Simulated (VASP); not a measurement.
CdGa2O2:

```
Cd Ga O
1.0
     3.60613    0.00000    0.00000
    -1.80307    3.12300    0.00000
     0.00000    0.00000    6.23718
Cd Ga O
1 2 2
Direct
  0.00000 0.00000 0.00000
  0.66667 0.33333 0.71874
  0.33333 0.66667 0.28126
  0.33333 0.66667 0.62912
  0.66667 0.33333 0.37088
```

The cell was generated, and may not be a known phase.

```yaml
Program: VASP 6.6.1
Task: relaxation of cell and atoms
Functional: PBE
Potentials_or_basis: VASP PAW PBE potentials, release 64 (Cd, Ga_d, O)
Cutoff: 600 eV
k_mesh: 4 × 4 × 2
Occupations: gaussian, width 0.15 eV
Spin: no spin polarisation
```

At the start: pressure 2.2 GPa; volume 14.05 Å³/atom.

Problem. How do energy, volume and symmetry change on relaxing?

Solution. Over 20 steps the energy falls by 308.3 meV/atom and the volume is 14.44 Å³/atom (+2.8 %); space group P-3m1 (No. 164, to 0.1 Å) before and after.

The path:
```
step  energy change (eV)  largest force (eV/Å)  pressure (GPa)  volume (Å³)
   1              0.0000                2.5194            2.21        70.24
   2             -0.5823                1.2274            0.46        72.20
   3             -0.8286                0.8893            0.62        74.16
   4             -0.8353                0.9347            0.90        74.59
   5             -1.0503                0.4256           -1.08        76.35
   6             -1.1955                0.6338           -3.89        79.17
   7             -1.2769                0.7426           -0.88        76.46
   8             -1.2769                0.7390           -1.02        76.56
   9             -1.3357                0.5049           -0.53        75.54
  10             -1.3690                0.7299            0.83        73.88
  11             -1.4099                0.4121           -0.28        73.78
  12             -1.4352                0.0867           -1.79        73.62
  13             -1.4675                0.1076            0.08        71.92
  14             -1.4780                0.1584            2.09        70.39
  15             -1.5086                0.1708            2.22        70.34
  16             -1.5200                0.1926            2.71        70.21
  17             -1.5216                0.1880            2.55        70.25
  18             -1.5382                0.2315           -0.54        72.28
  19             -1.5383                0.2288           -0.34        72.15
  20             -1.5415                0.0522           -0.02        72.22
```

Final structure:
```yaml
crystal:
  lattice:
    - [3.15656, 0.00000, 0.00000]
    - [-1.57828, 2.73366, 0.00000]
    - [0.00000, 0.00000, 8.36991]
  atoms:
    - { symbol: Cd, position: [0.00000, 0.00000, 0.00000] }
    - { symbol: Ga, position: [0.66667, 0.33333, 0.70766] }
    - { symbol: Ga, position: [0.33333, 0.66667, 0.29234] }
    - { symbol: O, position: [0.33333, 0.66667, 0.62555] }
    - { symbol: O, position: [0.66667, 0.33333, 0.37445] }
```

Caveat: the k points lie up to 0.57 Å⁻¹ apart in the final cell, too coarse for converged energies and pressures of a metal; a cell axis changed by over 15 % at a fixed basis, so the end point is rough; the relaxation stopped at a loose force limit of 0.08 eV/Å, so its end isn't a converged minimum.

Run time: the PBE cell relaxation behind this (5 atoms in its input) needed 7.2 min on one MPI rank of Intel Xeon 8481C. The command was `mpirun -np 1 vasp_std > vasp.out`. The host was shared with other jobs, which can slow a run.
